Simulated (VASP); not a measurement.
Input of a VASP 6.6.1 run:

The input INCAR:

```
SYSTEM = Al14GaN16
ALGO     = Normal         ! electronic algorithm
EDIFF    = 1E-6           ! SCF threshold, eV
ENCUT    = 520            ! plane-wave cutoff, eV
GGA      = PE             ! functional
GGA_COMPAT= .FALSE.      
ISIF     = 2              ! what is computed and relaxed
ISMEAR   = -1             ! smearing method
LASPH    = .TRUE.         ! aspherical terms in the spheres
LCHARG   = .FALSE.        ! write CHGCAR
LREAL    = Auto         
LWAVE    = .FALSE.        ! write WAVECAR
NBANDS   = 88             ! bands
NELECT   = 138.0        
NELM     = 120            ! most SCF steps
PREC     = Accurate       ! precision mode
SIGMA    = 0.01           ! smearing width, eV
```

KPOINTS

```
k-points
0
G
  1 1 1
  0 0 0
```

POSCAR

```
Al14GaN16
1.0
    6.2595139100      0.0000000600      0.0000000000
   -3.1297570100      5.4208980300      0.0000000000
    0.0000000000      0.0000000000     10.0348065900
Ga N Al
1 16 14
Direct
    0.2081757930      0.3035329162      0.3858733066
    0.3413944273      0.1587500770      0.5026097867
    0.1548499564      0.3455800091      0.1956368548
    0.3412507134      0.1572545683      0.9340978240
    0.1688766028      0.3301462193      0.7517103526
    0.3484630024      0.6698286813      0.4231146821
    0.1462426576      0.8163151136      0.1808786232
    0.3418058237      0.6757033538      0.9476668947
    0.1659762933      0.8132123065      0.6918397418
    0.8319234275      0.1584021587      0.4254247415
    0.6747159250      0.3520949756      0.1856413458
    0.8243268595      0.1627466419      0.9486705015
    0.6855093228      0.3361184713      0.6923836486
    0.8412522413      0.6633170242      0.4432371427
    0.6674507945      0.8383313862      0.1888508745
    0.8294693235      0.6705781828      0.9346170169
    0.6680776971      0.8344407024      0.6851233194
    0.3368124510      0.1626769172      0.7281260415
    0.1719493116      0.3281242296      0.9770991510
    0.3284114744      0.6832428796      0.2311567223
    0.1746982584      0.8177597079      0.4977950452
    0.3371501613      0.6631345876      0.7560816376
    0.1670320274      0.8378740874      1.0013794396
    0.8176524989      0.1761562283      0.2344759691
    0.6828639656      0.3291113297      0.4989003978
    0.8360316156      0.1653570949      0.7565363549
    0.6589458458      0.3331982912      1.0045541894
    0.8347106004      0.6671733963      0.2420960462
    0.6732980664      0.8334831119      0.4889400664
    0.8365543981      0.6647522108      0.7461024717
    0.6687713611      0.8353040280      1.0012478975
```

Potentials or basis: VASP PAW PBE potentials, release 64 (Ga_d, N, Al).

Run with:

```sh
$ cat potpaw_PBE.64/Ga_d/POTCAR potpaw_PBE.64/N/POTCAR potpaw_PBE.64/Al/POTCAR > POTCAR
$ mpirun -np 1 vasp_gam > vasp.out
```

Question: Estimate the largest force.

Answer: 0.901 eV/Å.

Forces on the atoms (eV/Å):
```
Ga  -0.689  0.105  0.571
N    0.006  0.030  0.085
N   -0.001 -0.010  0.102
N    0.057 -0.014 -0.018
N    0.008  0.001 -0.076
N   -0.047  0.069  0.052
N    0.043  0.016 -0.004
N    0.010 -0.001  0.000
N   -0.002 -0.006 -0.005
N    0.128  0.014 -0.032
N    0.182 -0.037 -0.131
N    0.040 -0.038 -0.025
N    0.041 -0.008 -0.035
N   -0.028 -0.001 -0.039
N    0.000 -0.012  0.018
N    0.018 -0.007 -0.025
N    0.012 -0.004 -0.039
Al   0.022 -0.008 -0.052
Al   0.047 -0.020  0.013
Al  -0.005 -0.018 -0.033
Al  -0.049  0.032  0.019
Al   0.001 -0.005 -0.013
Al   0.028  0.028 -0.009
Al   0.022 -0.004 -0.139
Al  -0.014  0.019 -0.042
Al   0.041 -0.001 -0.010
Al   0.036 -0.033 -0.049
Al   0.038 -0.034 -0.049
Al   0.020 -0.030 -0.002
Al   0.026 -0.007 -0.013
Al   0.009 -0.016 -0.019
```

Caveat: the k points lie up to 1.16 Å⁻¹ apart, too coarse for converged energies, forces and pressures; the cell carries a net charge on a neutralising background, which shifts energy and pressure.

The PBE single point behind this (31 atoms in its input) took 3.2 min (wall time) on one MPI rank of Intel Xeon 8481C. The host was shared with other jobs, which can slow a run.
